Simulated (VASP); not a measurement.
# SnO2 (P4_2/mnm) in VASP: notebook

Runs on SnO2. Level: r2SCAN. Tasks: single point.

Program: VASP 6.6.1. These are calculated values, not measurements. Logs are shortened: lines on timing, memory, paths and dates and some standing lists are left out, and cuts for length are marked.

### Step 1. The cell of the first run

The structure is tetragonal, space group P4_2/mnm (No. 136). Conventional cell: a = 4.738 Å, b = 4.738 Å, c = 3.187 Å, α = 90.00°, β = 90.00°, γ = 90.00°. Within 2.7 Å of Sn (site symmetry mmm) lie 6 O at 2.05 to 2.06 Å. O (site symmetry m2m) has 3 Sn at 2.05 to 2.06 Å and 1 O at 2.59 Å within 2.7 Å.

### Step 2. Single point, r2SCAN

POSCAR reads:

```
SnO2
1.0
    4.7380000000      0.0000000000      0.0000000000
    0.0000000000      4.7380000000      0.0000000000
    0.0000000000      0.0000000000      3.1865000000
Sn O
2 4
Direct
    0.0000000000      0.0000000000      0.0000000000
    0.5000000000      0.5000000000      0.5000000000
    0.3071000000      0.3071000000      0.0000000000
    0.1929000000      0.8071000000      0.5000000000
    0.6929000000      0.6929000000      0.0000000000
    0.8071000000      0.1929000000      0.5000000000
```

INCAR.step1 reads:

```
  ALGO = Normal
  EDIFF = 1E-5
  ENCUT = 660
  GGA = PE
  GGA_COMPAT = F
  ISMEAR = 0
  LASPH = T
  LCHARG = F
  LREAL = F
  LWAVE = T
  NBANDS = 35
  NELM = 120
  PREC = Accurate
  SIGMA = 0.02
```

INCAR.step2 reads:

```
  ALGO = Normal
  EDIFF = 1E-6
  ENCUT = 660
  GGA_COMPAT = F
  ISIF = 2
  ISMEAR = 0
  ISTART = 1
  LASPH = T
  LCHARG = F
  LMIXTAU = T
  LREAL = F
  LWAVE = F
  METAGGA = R2SCAN
  NBANDS = 35
  NELM = 120
  PREC = Accurate
  SIGMA = 0.02
```

KPOINTS reads:

```
k-points
0
Gamma
  6 6 8
```

Potentials or basis: VASP PAW PBE potentials, release 64 (Sn_d, O).

The run is started by

```sh
$ cat potpaw_PBE.64/Sn_d/POTCAR potpaw_PBE.64/O/POTCAR > POTCAR
$ cp INCAR.step1 INCAR
$ mpirun -np 1 vasp_std > vasp.out
$ cp INCAR.step2 INCAR
$ mpirun -np 1 vasp_std > vasp.out
```

OUTCAR:

```text
EDIFF = 1E-6
   ENCUT = 660
   ISIF = 2
   ISMEAR = 0
   ISTART = 1
   LASPH = T
   LREAL = F
   METAGGA = R2SCAN
   NELM = 120
   PREC = Accurate

 ion  position               nearest neighbor table
   1  0.000  0.000  0.000-   4 2.05   6 2.05   4 2.05   6 2.05   5 2.06   3 2.06   2 3.71   2 3.71
                             2 3.71   2 3.71   2 3.71   2 3.71   2 3.71   2 3.71
   2  0.500  0.500  0.500-   3 2.05   5 2.05   3 2.05   5 2.05   4 2.06   6 2.06   1 3.71   1 3.71
                             1 3.71   1 3.71   1 3.71   1 3.71   1 3.71   1 3.71
   3  0.307  0.307  0.000-   2 2.05   2 2.05   1 2.06
   4  0.193  0.807  0.500-   1 2.05   1 2.05   2 2.06
   5  0.693  0.693  0.000-   2 2.05   2 2.05   1 2.06
   6  0.807  0.193  0.500-   1 2.05   1 2.05   2 2.06

  LATTYP: Found a simple tetragonal cell.
 ALAT       =     4.7380000000
 C/A-ratio  =     0.6725411566

  Lattice vectors:

 A1 = (   4.7380000000,   0.0000000000,   0.0000000000)
 A2 = (   0.0000000000,   4.7380000000,   0.0000000000)
 A3 = (   0.0000000000,   0.0000000000,   3.1865000000)

Analysis of symmetry for initial positions (statically):
=====================================================================
 Subroutine PRICEL returns:
 Original cell was already a primitive cell.

 Routine SETGRP: Setting up the symmetry group for a
 simple tetragonal supercell.

 Subroutine GETGRP returns: Found 16 space group operations
 (whereof  8 operations were pure point group operations)
 out of a pool of 16 trial point group operations.

The static configuration has the point symmetry D_2h.
 The point group associated with its full space group is D_4h.

Analysis of symmetry for dynamics (positions and initial velocities):
=====================================================================
 Subroutine PRICEL returns:
 Original cell was already a primitive cell.

 Routine SETGRP: Setting up the symmetry group for a
 simple tetragonal supercell.

 Subroutine GETGRP returns: Found 16 space group operations
 (whereof  8 operations were pure point group operations)
 out of a pool of 16 trial point group operations.

The dynamic configuration has the point symmetry D_2h.
 The point group associated with its full space group is D_4h.

 Subroutine INISYM returns: Found 16 space group operations
 (whereof  8 operations are pure point group operations),
 and found     1 'primitive' translations

----------------------------------------------------------------------------------------

                                     Primitive cell

  volume of cell :      71.5326

  direct lattice vectors                    reciprocal lattice vectors
     4.738000000  0.000000000  0.000000000     0.211059519  0.000000000  0.000000000
     0.000000000  4.738000000  0.000000000     0.000000000  0.211059519  0.000000000
     0.000000000  0.000000000  3.186500000     0.000000000  0.000000000  0.313823945

  length of vectors
     4.738000000  4.738000000  3.186500000     0.211059519  0.211059519  0.313823945

  position of ions in fractional coordinates (direct lattice)
     0.000000000  0.000000000  0.000000000
     0.500000000  0.500000000  0.500000000
     0.307100000  0.307100000  0.000000000
     0.192900000  0.807100000  0.500000000
     0.692900000  0.692900000  0.000000000
     0.807100000  0.192900000  0.500000000

  ion indices of the primitive-cell ions
   primitive index   ion index
                 1           1
                 2           2
                 3           3
                 4           4
                 5           5
                 6           6

----------------------------------------------------------------------------------------

 KPOINTS: k-points

Automatic generation of k-mesh.
 Grid dimensions read from file:
 generate k-points for:    6    6    8

 Generating k-lattice:

  Cartesian coordinates                     Fractional coordinates (reciprocal lattice)
     0.035176586  0.000000000  0.000000000     0.166666667  0.000000000  0.000000000
     0.000000000  0.035176586  0.000000000     0.000000000  0.166666667  0.000000000
     0.000000000  0.000000000  0.039227993     0.000000000  0.000000000  0.125000000

  Length of vectors
     0.035176586  0.035176586  0.039227993

  Shift w.r.t. Gamma in fractional coordinates (k-lattice)
     0.000000000  0.000000000  0.000000000

 Subroutine IBZKPT returns following result:
 ===========================================

 Found     50 irreducible k-points:

 Following reciprocal coordinates:
            Coordinates               Weight
  0.000000  0.000000  0.000000      1.000000
  0.166667  0.000000  0.000000      4.000000
  0.333333  0.000000  0.000000      4.000000
  0.500000  0.000000  0.000000      2.000000
  0.166667  0.166667  0.000000      4.000000
  0.333333  0.166667  0.000000      8.000000
[... 16 lines left out ...]
  0.333333  0.000000  0.250000      8.000000
  0.500000  0.000000  0.250000      4.000000
 [... further k-points ...]
   k-points           NKPTS =     50   k-points in BZ     NKDIM =     50   number of bands    NBANDS=     35
   number of dos      NEDOS =    301   number of ions     NIONS =      6
   total plane-waves  NPLWV =  44800
   dimension x,y,z NGX =    40 NGY =   40 NGZ =   28
   dimension x,y,z NGXF=    80 NGYF=   80 NGZF=   56
   ions per type =               2   4
   NGX,Y,Z   is equivalent  to a cutoff of  14.04, 14.04, 14.61 a.u.
   NGXF,Y,Z  is equivalent  to a cutoff of  28.07, 28.07, 29.22 a.u.
 SYSTEM =  unknown system
   PREC   = accura    normal or accurate (medium, high low for compatibility)
   ISTART =      1    job   : 0-new  1-cont  2-samecut
   ICHARG =      0    charge: 1-file 2-atom 10-const
   ISPIN  =      1    spin polarized calculation?
   LNONCOLLINEAR =      F non collinear calculations
   LSORBIT =      F    spin-orbit coupling
   LASPH  =      T    aspherical Exc in radial PAW
   ENCUT  =  660.0 eV  48.51 Ry    6.96 a.u.   9.92  9.92  6.67*2*pi/ulx,y,z
   NELM   =    120;   NELMIN=  2; NELMDL=  0     # of ELM steps
   EDIFF  = 0.1E-05   stopping-criterion for ELM
   LREAL  =      F    real-space projection
[... 7 lines left out ...]
   TEBEG  =    0.0;   TEEND  =   0.0 temperature during run
   PSTRESS=    0.0 pullay stress
   NELECT =      52.0000    total number of electrons
   NUPDOWN=      -1.0000    fix difference up-down
   EMIN   =  10.00;   EMAX   =-10.00  energy-range for DOS
   EFERMI =   0.00;   METHOD = LEGACY
   ISMEAR =     0;   SIGMA  =   0.02  broadening in eV -4-tet -1-fermi 0-gaus
   EFERMI_NEDOS =   21; number of points for ismear=-14 and -15
   IALGO  =     38    algorithm
   IMIX   =      4    mixing-type and parameters
     AMIX     =   0.40;   BMIX     =  1.00
     AMIX_MAG =   1.60;   BMIX_MAG =  1.00
  volume/ion in A,a.u.               =      11.92        80.45
  Fermi-wavevector in a.u.,A,eV,Ry     =   1.472000  2.781677 29.480903  2.166785
  Thomas-Fermi vector in A             =   2.587068
   LORBIT       =      0    0 simple, 1 ext, 2 COOP (PROOUT), +10 PAW based schemes
   METAGGA = R2SCAN    functional components
   LHFCALC =     F    Hartree Fock is set to
   AEXX    =    0.0000 exact exchange contribution
   IVDW    =     0    specifies the selected vdW correction
   LEPSILON=     F    determine dielectric tensor
   LRPA    =     F    only Hartree local field effects (RPA)
 non-spin polarized calculation
 Gauss-broadening in eV      SIGMA  =   0.02
  energy-cutoff  :      660.00
  volume of cell :       71.53
 maximum number of plane-waves:      2796
 NGX is ok and might be reduce to    40

 number of electron      52.0000000 magnetization

 Free energy of the ion-electron system (eV)
  ---------------------------------------------------
  ext. energy  EPLUGINS =         0.00000000
  ---------------------------------------------------
  free energy    TOTEN  =       -84.63099965 eV

  energy without entropy =      -84.63099965  energy(sigma->0) =      -84.63099965

 E-fermi :   5.8434     XC(G=0): -12.0448

 val. band max:        5.7086851510   @ k =   0.0000   0.0000   0.0000
 cond. band min:       7.6975180836   @ k =   0.0000   0.0000   0.0000
 fundamental gap:      1.9888329326
 Fermi energy:         5.8434180268

 k-point     1 :       0.0000    0.0000    0.0000
  band No.  band energies     occupation
      1     -16.0447      2.00000
      2     -15.1322      2.00000
      3     -14.7694      2.00000
      4     -14.7694      2.00000
      5     -14.7402      2.00000
      6     -14.6957      2.00000
[... 27 lines left out ...]
     34      18.9308      0.00000
     35      19.1994      0.00000

 k-point     2 :       0.1667    0.0000    0.0000
  band No.  band energies     occupation
      1     -15.9965      2.00000
      2     -15.1853      2.00000
      3     -14.7678      2.00000
      4     -14.7677      2.00000
      5     -14.7442      2.00000
      6     -14.7429      2.00000
[... 27 lines left out ...]
     34      18.8883      0.00000
     35      19.1622      0.00000

 k-point     3 :       0.3333    0.0000    0.0000
  band No.  band energies     occupation
      1     -15.8555      2.00000
      2     -15.3789      2.00000
      3     -14.7776      2.00000
      4     -14.7643      2.00000
      5     -14.7642      2.00000
      6     -14.7514      2.00000
[... 27 lines left out ...]
     34      18.8686      0.00000
     35      19.1126      0.00000

 k-point     4 :       0.5000    0.0000    0.0000
  band No.  band energies     occupation
      1     -15.6359      2.00000
      2     -15.6359      2.00000
      3     -14.7663      2.00000
      4     -14.7663      2.00000
      5     -14.7625      2.00000
      6     -14.7625      2.00000
[... 27 lines left out ...]
     34      19.0158      0.00000
     35      19.5277      0.00000

 k-point     5 :       0.1667    0.1667    0.0000
  band No.  band energies     occupation
      1     -15.9605      2.00000
      2     -15.2545      2.00000
      3     -14.7732      2.00000
      4     -14.7700      2.00000
      5     -14.7640      2.00000
      6     -14.7311      2.00000
[... 638 lines left out ...]
 k-point    22 :       0.1667    0.0000    0.2500
  band No.  band energies     occupation
      1     -15.7471      2.00000
      2     -15.4352      2.00000
      3     -15.3067      2.00000
      4     -14.8124      2.00000
      5     -14.6785      2.00000
      6     -14.6339      2.00000
[... 27 lines left out ...]
     34      18.7392      0.00000
     35      19.0442      0.00000

 k-point    23 :       0.3333    0.0000    0.2500
  band No.  band energies     occupation
      1     -15.7309      2.00000
      2     -15.5686      2.00000
      3     -15.1795      2.00000
      4     -14.8772      2.00000
      5     -14.6387      2.00000
      6     -14.6309      2.00000
[... 27 lines left out ...]
     34      18.8846      0.00000
     35      19.0497      0.00000

 k-point    24 :       0.5000    0.0000    0.2500
  band No.  band energies     occupation
      1     -15.6734      2.00000
      2     -15.6734      2.00000
      3     -15.0197      2.00000
      4     -15.0197      2.00000
      5     -14.6289      2.00000
      6     -14.6289      2.00000
[... 27 lines left out ...]
     34      19.0645      0.00000
     35      19.3996      0.00000

 [... further k-points ...]

------------------------ aborting loop because EDIFF is reached ----------------------------------------

  FORCE on cell =-STRESS in cart. coord.  units (eV):
  Direction    XX          YY          ZZ          XY          YZ          ZX
  --------------------------------------------------------------------------------------
  -------------------------------------------------------------------------------------
  Total        1.6415443      1.6415443      2.4523631      0.0000000      0.0000000      0.0000000
  in kB       36.7670811     36.7670811     54.9276889      0.0000000      0.0000000      0.0000000
  external PRESSURE =      42.8206171 kB  Pullay stress =       0.0000000 kB

 VOLUME and BASIS-vectors are now :
 -----------------------------------------------------------------------------
  energy-cutoff  :      660.00
  volume of cell :       71.53
      direct lattice vectors                 reciprocal lattice vectors
     4.738000000  0.000000000  0.000000000     0.211059519  0.000000000  0.000000000
     0.000000000  4.738000000  0.000000000     0.000000000  0.211059519  0.000000000
     0.000000000  0.000000000  3.186500000     0.000000000  0.000000000  0.313823945

 POSITION                                       TOTAL-FORCE (eV/Angst)
 -----------------------------------------------------------------------------------
      0.00000      0.00000      0.00000         0.000000      0.000000     -0.000000
      2.36900      2.36900      1.59325         0.000000      0.000000     -0.000000
      1.45504      1.45504      0.00000        -0.196198     -0.196198     -0.000000
      0.91396      3.82404      1.59325         0.196198     -0.196198     -0.000000
      3.28296      3.28296      0.00000         0.196198      0.196198      0.000000
      3.82404      0.91396      1.59325        -0.196198      0.196198      0.000000
 -----------------------------------------------------------------------------------
    total drift:                               -0.000000     -0.000000      0.000000

  FREE ENERGIE OF THE ION-ELECTRON SYSTEM (eV)
  ---------------------------------------------------
  free  energy   TOTEN  =       -84.6309996501 eV

  energy  without entropy=      -84.6309996501  energy(sigma->0) =      -84.63099965
```

It took 6.9 min on 1 thread of Oxide Virtual Turin-like, shared host; peak memory 0.28 GiB.

Results:

```yaml
Free_energy: -84.6310 eV
Pressure: 4.3 GPa
Largest_force: 0.277 eV/Å
Band_gap_on_the_k_mesh: 1.99 eV
```

Forces in eV/Å, atoms in the order of the input:
```
Sn   0.000  0.000  0.000
Sn   0.000  0.000  0.000
O   -0.196 -0.196  0.000
O    0.196 -0.196  0.000
O    0.196  0.196  0.000
O   -0.196  0.196  0.000
```

Stress tensor (GPa, compression positive):
```
3.68 0.00 0.00
0.00 3.68 0.00
0.00 0.00 5.49
```

Caveat: the cell stands under pressure; the PAW data sets were made with another functional, which shifts forces and pressure a little; spin-orbit coupling is left out, which moves the levels of the heavy elements. r2SCAN opens gaps a little over a GGA but as a rule still falls short of measured ones.

### Step 3. Single point, r2SCAN

POSCAR reads:

```
SnO2
1.0
    4.7380000000      0.0000000000      0.0000000000
    0.0000000000      4.7380000000      0.0000000000
    0.0000000000      0.0000000000      3.1865000000
Sn O
2 4
Direct
    0.0000000000      0.0000000000      0.0000000000
    0.5000000000      0.5000000000      0.5000000000
    0.3056084938      0.3056084938      0.0000000000
    0.1943915062      0.8056084938      0.5000000000
    0.6943915062      0.6943915062      0.0000000000
    0.8056084938      0.1943915062      0.5000000000
```

INCAR.step1 reads:

```
SYSTEM = SnO2
PREC = Accurate
ENCUT = 660
ISMEAR = 0
SIGMA = 0.02
LREAL = .FALSE.
LASPH = .TRUE.
NELM = 120
NBANDS = 35
GGA = PE
ALGO = Normal
EDIFF = 1E-5
LWAVE = .TRUE.
LCHARG = .FALSE.
GGA_COMPAT = .FALSE.
```

INCAR.step2 reads:

```
SYSTEM = SnO2
PREC = Accurate
ENCUT = 660
EDIFF = 1E-6
ISMEAR = 0
SIGMA = 0.02
LREAL = .FALSE.
LASPH = .TRUE.
NELM = 120
ALGO = Normal
ISIF = 2
LWAVE = .FALSE.
LCHARG = .FALSE.
METAGGA = R2SCAN
LMIXTAU = .TRUE.
NBANDS = 35
ISTART = 1
GGA_COMPAT = .FALSE.
```

KPOINTS reads:

```
Automatic mesh
0
G
  6 6 8
  0 0 0
```

Potentials or basis: VASP PAW PBE potentials, release 64 (Sn_d, O).

The run is started by

```sh
$ cat potpaw_PBE.64/Sn_d/POTCAR potpaw_PBE.64/O/POTCAR > POTCAR
$ cp INCAR.step1 INCAR
$ mpirun -np 1 vasp_std > vasp.out
$ cp INCAR.step2 INCAR
$ mpirun -np 1 vasp_std > vasp.out
```

Run time: 6.6 min. Hardware: 1 thread of Oxide Virtual Turin-like, shared host; peak memory 0.27 GiB.

The run converged. Its results:

```
Free energy            : -84.6371 eV
Pressure               : 3.9 GPa
Largest force          : 0.028 eV/Å
Band gap on the k mesh : 1.96 eV
```

Forces on the atoms (eV/Å):
```
Sn   0.000  0.000  0.000
Sn   0.000  0.000  0.000
O   -0.020 -0.020  0.000
O    0.020 -0.020  0.000
O    0.020  0.020  0.000
O   -0.020  0.020  0.000
```

Stress tensor (GPa, compression positive):
```
3.52 0.00 0.00
0.00 3.52 0.00
0.00 0.00 4.74
```

Levels at points of the mesh, in eV from the valence-band top:
| k point | band 24 | band 25 | band 26 | band 27 | band 28 | band 29 |
| --- | --- | --- | --- | --- | --- | --- |
| (0.00, 0.00, 0.00) | -0.79 | -0.79 | 0.00 | 1.96 | 6.96 | 7.13 |
| (0.50, 0.00, 0.00) | -1.17 | -0.63 | -0.63 | 5.16 | 5.16 | 7.90 |
| (0.50, 0.50, 0.00) | -1.29 | -0.94 | -0.94 | 5.61 | 5.61 | 8.33 |
| (0.00, 0.00, 0.50) | -1.71 | -1.29 | -1.29 | 7.04 | 7.04 | 10.63 |
| (0.50, 0.00, 0.50) | -1.13 | -0.68 | -0.68 | 7.32 | 7.32 | 8.98 |
| (0.50, 0.50, 0.50) | -0.97 | -0.87 | -0.87 | 5.66 | 5.66 | 9.73 |

Caveat: the cell stands under pressure; the PAW data sets were made with another functional, which shifts forces and pressure a little; spin-orbit coupling is left out, which moves the levels of the heavy elements.
